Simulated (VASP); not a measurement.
# Si (a cell with a defect) in VASP: notebook, part 2 of 2

VASP 6.6.1.

### 4 Single point, PBE

INCAR

```
PREC = Accurate
ENCUT = 400
EDIFF = 1E-6
ISMEAR = -1
SIGMA = 0.02
LREAL = F
LASPH = T
NELM = 120
ALGO = Normal
ISIF = 2
LWAVE = F
LCHARG = T
GGA = PE
LELF = T
LVHAR = T
NBANDS = 48
GGA_COMPAT = F
```

KPOINTS

```
Automatic mesh
0
Gamma
  2 2 2
```

POSCAR

```
Si
1.0
    0.0000000000      5.4300000000      5.4300000000
    5.4300000000      0.0000000000      5.4300000000
    5.4300000000      5.4300000000      0.0000000000
Si
17
Direct
    0.0054042357      0.0053193370     -0.0206108656
    0.1268710866      0.1267283610      0.1153265193
   -0.0140511971     -0.0142169429      0.4886195212
    0.1097803867      0.1097730203      0.6116597606
    0.0028470534      0.4986507366      0.0017356354
    0.1339176796      0.6194095764      0.1217574586
    0.0050016575      0.4774193370      0.5078244936
    0.1268244936      0.6125569061      0.6297720074
    0.4987948435      0.0026996317      0.0017084715
    0.6194746777      0.1338369245      0.1217389503
    0.4774383057      0.0049220994      0.5078320442
    0.6127115101      0.1266534991      0.6297441068
    0.5047569061      0.5046683241      0.0072987109
    0.6291406077      0.6289947514      0.1321743094
    0.4988799263      0.4987086556      0.5058570902
    0.6195242173      0.6194402394      0.6364135359
    0.8562752302      0.8562759669      0.3579628913
```

Started as:

```sh
cat potpaw_PBE.64/Si/POTCAR > POTCAR
mpirun -np 1 vasp_std > vasp.out
```

Wall time 66 s (1 thread of Intel Xeon 8481C, shared host); peak memory 0.34 GiB.

The run converged. Its results:

| Quantity | Value |
| --- | --- |
| Free energy | -87.8757 eV |
| Pressure | 5.0 GPa |
| Largest force | 0.265 eV/Å |
| Band gap on the k mesh | zero (bands 34 and 35 overlap by 0.14 eV) |

Forces on the atoms (eV/Å):
```
Si   0.015  0.014 -0.103
Si   0.007  0.007 -0.035
Si   0.099  0.098  0.099
Si   0.072  0.072  0.071
Si  -0.027 -0.028 -0.020
Si  -0.026 -0.019 -0.029
Si   0.013 -0.098  0.028
Si  -0.002 -0.039  0.004
Si  -0.027 -0.027 -0.020
Si  -0.019 -0.025 -0.029
Si  -0.099  0.013  0.028
Si  -0.039 -0.003  0.004
Si  -0.038 -0.038 -0.038
Si  -0.034 -0.034 -0.031
Si  -0.023 -0.024 -0.035
Si  -0.025 -0.025 -0.041
Si   0.155  0.156  0.148
```

Stress tensor (GPa, compression positive):
```
 5.04 -0.23 -0.22
-0.23  5.04 -0.22
-0.22 -0.22  5.02
```

Levels at points of the mesh, in eV from the Fermi level:
| k point | band 31 | band 32 | band 33 | band 34 | band 35 | band 36 | band 37 | band 38 |
| --- | --- | --- | --- | --- | --- | --- | --- | --- |
| (0.00, 0.00, 0.00) | -0.84 | -0.79 | -0.79 | -0.45 | -0.13 | -0.12 | 0.09 | 0.10 |
| (0.50, 0.00, 0.00) | -1.45 | -1.43 | -1.22 | -0.24 | 0.29 | 0.75 | 0.82 | 0.91 |
| (0.00, 0.50, 0.00) | -1.45 | -1.43 | -1.22 | -0.24 | 0.29 | 0.75 | 0.82 | 0.91 |
| (0.00, 0.00, 0.50) | -1.46 | -1.43 | -1.22 | -0.24 | 0.30 | 0.75 | 0.82 | 0.91 |
| (0.50, 0.50, 0.50) | -1.55 | -1.39 | -1.39 | -0.35 | 0.42 | 0.43 | 1.05 | 1.05 |
| (0.50, 0.50, 0.00) | -1.99 | -1.84 | -0.93 | 0.01 | 0.57 | 1.09 | 1.19 | 1.23 |
| (0.00, 0.50, 0.50) | -1.99 | -1.85 | -0.93 | 0.01 | 0.57 | 1.09 | 1.19 | 1.23 |
| (0.50, 0.00, 0.50) | -1.99 | -1.85 | -0.93 | 0.01 | 0.57 | 1.09 | 1.19 | 1.23 |

Caveat: the k points lie up to 0.50 Å⁻¹ apart.

### 5 Single point, PBE

INCAR

```
SYSTEM = Si
PREC = Accurate ; ENCUT = 400
EDIFF = 1E-6 ; ISMEAR = -1
SIGMA = 0.02 ; LREAL = .False.
LASPH = .True. ; NELM = 120
ALGO = Normal ; ISIF = 2
LWAVE = .False. ; LCHARG = .False.
GGA = PE ; NBANDS = 48
GGA_COMPAT = .False.
```

KPOINTS

```
regular mesh
0
Gamma
  2 2 2
  0 0 0
```

POSCAR

```
Si
1.0
    0.0000000000      5.4300000000      5.4300000000
    5.4300000000      0.0000000000      5.4300000000
    5.4300000000      5.4300000000      0.0000000000
Si
17
Direct
   -0.0069373849     -0.0071942910      0.0224675875
    0.1230243094      0.1226106814      0.1341519337
    0.0014068140      0.0013744015      0.5062902394
    0.1169445672      0.1168381215      0.6498081031
    0.0185624309      0.4937808471     -0.0049672192
    0.1236209945      0.6213438306      0.1336360958
    0.0014796501      0.4913599448      0.5058100368
    0.1648766114      0.6070731123      0.6207456722
    0.4941895028      0.0181362799     -0.0050933702
    0.6216069061      0.1233430018      0.1335175875
    0.4914654696      0.0014728361      0.5056873849
    0.6071197053      0.1648399632      0.6206476980
    0.4948241252      0.4945554328     -0.0055688766
    0.6513440147      0.6508930018      0.0488729282
    0.5232888582      0.5232975138      0.4301365562
    0.6075197053      0.6075618785      0.6202782689
    0.7887342541      0.7886296501      0.6345373849
```

Started as:

```sh
cat potpaw_PBE.64/Si/POTCAR > POTCAR
mpirun -np 1 vasp_std > vasp.out
```

Run time: 1.8 min. Hardware: 1 thread of Intel Xeon 8481C, shared host; peak memory 0.34 GiB.

Results (log left out):

```
Free energy            : -87.7074 eV
Pressure               : 4.4 GPa
Largest force          : 0.017 eV/Å
Band gap on the k mesh : zero (bands 34 and 35 overlap by 0.07 eV)
```

Forces on the atoms (eV/Å):
```
Si   0.003  0.003 -0.005
Si  -0.011 -0.013  0.005
Si   0.002  0.003 -0.006
Si   0.010  0.011 -0.006
Si  -0.001 -0.008 -0.001
Si   0.001 -0.015  0.003
Si   0.012  0.008 -0.001
Si   0.003 -0.007  0.002
Si  -0.005  0.000 -0.002
Si  -0.014  0.001  0.004
Si   0.009  0.014 -0.002
Si  -0.009  0.003  0.003
Si   0.003  0.002 -0.009
Si  -0.004 -0.008 -0.008
Si   0.001  0.003  0.008
Si  -0.002 -0.001  0.017
Si   0.003  0.003 -0.002
```

Stress tensor (GPa, compression positive):
```
 4.36 -0.48  0.48
-0.48  4.36  0.48
 0.48  0.48  4.38
```

Levels at points of the mesh, in eV from the Fermi level:
```csv
k point,band 31,band 32,band 33,band 34,band 35,band 36,band 37,band 38
"(0.00, 0.00, 0.00)",-1.14,-0.72,-0.71,-0.51,-0.06,-0.06,0.25,0.25
"(0.50, 0.00, 0.00)",-1.39,-1.37,-0.89,-0.17,0.18,0.69,0.91,1.05
"(0.00, 0.50, 0.00)",-1.39,-1.37,-0.88,-0.17,0.18,0.70,0.92,1.05
"(0.00, 0.00, 0.50)",-1.38,-1.31,-1.31,-0.27,0.37,0.37,1.18,1.18
"(0.50, 0.50, 0.50)",-1.39,-1.36,-0.88,-0.17,0.18,0.70,0.92,1.04
"(0.50, 0.50, 0.00)",-1.90,-1.72,-0.79,0.01,0.38,1.29,1.45,1.56
"(0.00, 0.50, 0.50)",-1.90,-1.72,-0.79,0.01,0.38,1.29,1.45,1.56
"(0.50, 0.00, 0.50)",-1.90,-1.72,-0.79,0.01,0.38,1.29,1.45,1.56
```

Caveat: the k points lie up to 0.50 Å⁻¹ apart.

### 6 The runs side by side

| cell | gap on the mesh (eV) | pressure (GPa) | largest force (eV/Å) |
| --- | --- | --- | --- |
| as given, atomic positions A | none | 4.5 | 0.07 |
| as given, atomic positions B | none | 4.4 | 0.03 |
| as given, atomic positions C | none | 5.0 | 0.27 |
| as given, atomic positions D | none | 4.4 | 0.02 |

Alike in all rows: task single point; level PBE; potentials or basis VASP PAW PBE potentials, release 64 (Si); no spin polarisation; k mesh 2 × 2 × 2; cutoff (eV) 400; smearing fermi-dirac 0.02 eV.

Caveats: all runs use coarse meshes.

Absolute energies hang on the potentials; compare differences alone.
